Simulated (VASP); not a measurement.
Here is a VASP 6.6.1 calculation.

INCAR

```
PREC     = Accurate       # precision mode
ENCUT    = 600            # plane-wave cutoff, eV
EDIFF    = 1E-6           # SCF threshold, eV
ISMEAR   = 0              # smearing method
SIGMA    = 0.1            # smearing width, eV
LREAL    = False          # projectors in reciprocal space
LASPH    = True           # aspherical terms in the spheres
NELM     = 200            # most SCF steps
ALGO     = Normal         # electronic algorithm
ISIF     = 2              # what is computed and relaxed
LWAVE    = False          # write WAVECAR
LCHARG   = False          # write CHGCAR
GGA      = PE             # functional
NBANDS   = 22             # bands
GGA_COMPAT= False        
LMAXMIX  = 6              # l up to which the mixer works
```

KPOINTS

```
regular mesh
0
Gamma
  4 4 4
```

The input POSCAR:

```
DyBe2F2
1.0
    5.3950350879     -1.8961983170      0.0000000000
    5.3950350879      1.8961983170      0.0000000000
    0.0000000000      0.0000000000      5.8065311001
Dy Be F
1 2 2
Direct
    0.0000000000      0.0000000000      0.5000000000
    0.7299701412      0.7299701412      0.5000000000
    0.2700298588      0.2700298588      0.5000000000
    0.5000000000      0.5000000000      0.2831558118
    0.5000000000      0.5000000000      0.7168441882
```

Potentials or basis: VASP PAW PBE potentials, release 64 (Dy_3, Be, F), 4f in core.

Run with:

```console
$ cat potpaw_PBE.64/Dy_3/POTCAR potpaw_PBE.64/Be/POTCAR potpaw_PBE.64/F/POTCAR > POTCAR
$ mpirun -np 1 vasp_std > vasp.out
```

Task: What does it give for the band gap on the k mesh?

Result: Zero (an odd number of electrons rules out a gap without spin polarisation).

Task: Predict the pressure.

Result: 0.2 GPa.

Task: What does it give for the largest force?

Result: 0.055 eV/Å.

Forces on the atoms (eV/Å):
```
Dy   0.000  0.000  0.000
Be  -0.011  0.000  0.000
Be   0.011  0.000  0.000
F    0.000  0.000 -0.055
F    0.000  0.000  0.055
```

Caveat: the k points lie up to 0.44 Å⁻¹ apart, too coarse for converged energies and pressures of a metal; spin-orbit coupling is left out, which moves the levels of the heavy elements; the 4f electrons are frozen in the core, so they carry no moment and show no levels; an odd number of electrons without spin polarisation forces a metal; a magnetic or distorted state may lie lower; the run has no spin polarisation. Spin polarisation is off, so any magnetic state and its effect on volume and gap are missing.

Run time: the PBE single point behind this (5 atoms in its input) took 41 s on one MPI rank of Intel Xeon 6975P-C (Granite Rapids). The host was shared, so the time is rough.
